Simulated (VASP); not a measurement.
Set up this calculation in VASP 6.6.1, as the native input.

| Property | Result |
| --- | --- |
| Task | single point |
| Functional | PBE |
| Potentials or basis | VASP PAW PBE potentials, release 64 (Be, Zn, Se) |
| Cutoff | 520 eV |
| k mesh | 8 × 8 × 8 |
| Occupations | gaussian, width 0.02 eV |
| Spin | no spin polarisation |
| Dipole correction | no |
| Further INCAR settings | ALGO = Normal; EDIFF = 1e-07; NBANDS = 41 |

The structure of BeZn3Se4 lies in POSCAR:

```
BeZn3Se4
1.0
   -2.7403963004      2.7403963004      5.4612721422
    2.7403963004     -2.7403963004      5.4612721422
    2.7403963004      2.7403963004     -5.4612721422
Be Zn Se
1 3 4
Direct
    0.0000000000      0.0000000000      0.0000000000
    0.7500000000      0.2500000000      0.5000000000
    0.5000000000      0.5000000000      0.0000000000
    0.2500000000      0.7500000000      0.5000000000
    0.8852661739      0.3502629566      0.0000000000
    0.6497370434      0.6497370434      0.5350032174
    0.3502629566      0.8852661739      0.0000000000
    0.1147338261      0.1147338261      0.4649967826
```

The input as run:

INCAR

```
PREC = Accurate
ENCUT = 520
EDIFF = 1E-7
ISMEAR = 0
SIGMA = 0.02
LREAL = False
LASPH = True
NELM = 100
ALGO = Normal
ISIF = 2
LWAVE = False
LCHARG = True
GGA = PE
LELF = True
LVHAR = True
NBANDS = 41
```

KPOINTS

```
Automatic mesh
0
Gamma
  8 8 8
```

Potentials or basis: VASP PAW PBE potentials, release 64 (Be, Zn, Se).

The run is started by

```sh
$ cat potpaw_PBE.64/Be/POTCAR potpaw_PBE.64/Zn/POTCAR potpaw_PBE.64/Se/POTCAR > POTCAR
$ mpirun -np 1 vasp_std > vasp.out
```

It gave:

| Item | Value |
| --- | --- |
| Pressure | 4.6 GPa |
| Largest force | 0.017 eV/Å |
| Band gap on the k mesh | 2.03 eV |

Caveat: the cell stands under pressure.

It took 10 min on 1 thread of Intel(R) Xeon(R) Platinum 8488C (Sapphire Rapids), with other jobs on the host, peak memory 0.56 GiB.
